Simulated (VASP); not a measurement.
Here is a VASP 6.6.1 calculation.

INCAR

```
PREC = Accurate
ENCUT = 500
EDIFF = 1E-6
ISMEAR = 0
SIGMA = 0.1
LREAL = False
LASPH = True
NELM = 120
ALGO = Normal
ISIF = 2
LWAVE = False
LCHARG = False
GGA = PE
IVDW = 12
NBANDS = 10
GGA_COMPAT = False
```

The input KPOINTS:

```
Automatic mesh
0
Gamma
  18 18 18
```

Contents of POSCAR:

```
Ir
1.0
    0.0000000000      1.9201233390      1.9201233390
    1.9201233390      0.0000000000      1.9201233390
    1.9201233390      1.9201233390      0.0000000000
Ir
1
Direct
    0.0000000000      0.0000000000      0.0000000000
```

Potentials or basis: VASP PAW PBE potentials, release 64 (Ir).

Launch:

```sh
$ cat potpaw_PBE.64/Ir/POTCAR > POTCAR
$ mpirun -np 1 vasp_std > vasp.out
```

Estimate the band gap on the k mesh.

zero (an odd number of electrons rules out a gap without spin polarisation).

Predict the dispersion energy per atom.

-0.734 eV.

Caveat: spin-orbit coupling is left out, which moves the levels of the heavy elements.

Time and hardware: the PBE+D3(BJ) single point behind this took 18 s on one MPI rank of Intel Xeon 8481C. The host was shared with other jobs.
